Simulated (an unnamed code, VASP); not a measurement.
MgCd2S3 in VASP and in the unnamed code

The input INCAR:

```
PREC = Accurate ; ENCUT = 600
EDIFF = 1E-6 ; ISMEAR = 0
SIGMA = 0.02 ; LREAL = F
LASPH = T ; NELM = 100
ALGO = Normal ; ISIF = 3
LWAVE = F ; LCHARG = F
GGA = PE ; IBRION = 2
NSW = 100 ; EDIFFG = -0.01
```

The input KPOINTS:

```
Automatic mesh
0
Gamma
  8 8 4
```

Contents of POSCAR:

```
MgCd2S3
1.0
    3.6925966590      0.0000000000      0.0000000000
    0.0000000000      3.6925966590      0.0000000000
    0.0000000000      0.0000000000     10.9360266691
Mg Cd S
1 2 3
Direct
    0.5000000000      0.5000000000      0.0000000000
    0.5000000000      0.0000000000      0.6080940790
    0.0000000000      0.5000000000      0.3919059210
    0.5000000000      0.0000000000      0.3592876226
    0.0000000000      0.5000000000      0.6407123774
    0.0000000000      0.0000000000      0.0000000000
```

Input for the unnamed code:

```yaml
crystal:
  lattice:
    - [3.692596659, 0.0, 0.0]
    - [0.0, 3.692596659, 0.0]
    - [0.0, 0.0, 10.9360266691]
  atoms:
    - { symbol: Mg, position: [0.5, 0.5, 0.0] }
    - { symbol: Cd, position: [0.5, 0.0, 0.608094079] }
    - { symbol: Cd, position: [0.0, 0.5, 0.391905921] }
    - { symbol: S, position: [0.5, 0.0, 0.3592876226] }
    - { symbol: S, position: [0.0, 0.5, 0.6407123774] }
    - { symbol: S, position: [0.0, 0.0, 0.0] }
basis:
  ecutwfc: 420
kpoints:
  mp_grid: { grid: [8, 8, 4] }
hamiltonian:
  xc: pbe
scf:
  occupations: { method: gaussian, width: 0.02 }
output:
  forces: true
  stress: true
  eigenvalues: true
relax:
  adjacent_minimum: "off"
  f_tol: 0.01
  max_steps: 80
  cell: { stress_tol: 0.05 }
```

Change from the starting cell: species swapped into the Hf2GaSb3 type (P-4m2, No. 115).

Alike in both runs: task relaxation of cell and atoms; functional PBE; k mesh 8 × 8 × 4; occupations gaussian, width 0.02 eV; no spin polarisation.

|  | VASP | unnamed code |
| --- | --- | --- |
| version | VASP 6.6.1 | unnamed code |
| potentials or method | VASP PAW PBE potentials, release 64 (Mg, Cd, S) | scalar-relativistic, plane waves, PAW |
| plane-wave cutoff (eV) | 600 | 420 |
| valence electrons in the cell | 44 | 68 |

|  | VASP | unnamed code | unnamed code less VASP |
| --- | --- | --- | --- |
| gap on the k mesh at the Fermi level, each at its own relaxed structure (eV) | 0.61 | 0.64 | +0.023 |
| relaxed volume (Å³/atom) | 24.94 | 25.38 | +0.436 |
| relaxed length of the cell vector where the two differ most in proportion (Å) | 11.013 | 11.226 | +0.2131 |

VASP's potentials hold 44 valence electrons a cell and the unnamed code's 68, so a difference there can come from the potentials and not from the codes.

How long it took:

|  | VASP | unnamed code |
| --- | --- | --- |
| wall time | not given | 5.9 min |
| run on | 1 core | 1 thread |
| processor | Intel Xeon 6975P-C (Granite Rapids) | Intel Xeon at 2.5 GHz (Skylake/Cascade Lake) |
| launch command | `mpirun -np 1 vasp_std > vasp.out` | `dft run input.yaml --threads 1 --pin off --max-ram 2560MiB --backend cpu --events-out ev --progress --plain --runs-dir out` |

Each run was timed once on a shared host, so it is rough. The unnamed code's time covers its whole relaxation, of 7 steps. The unnamed code was a development build.
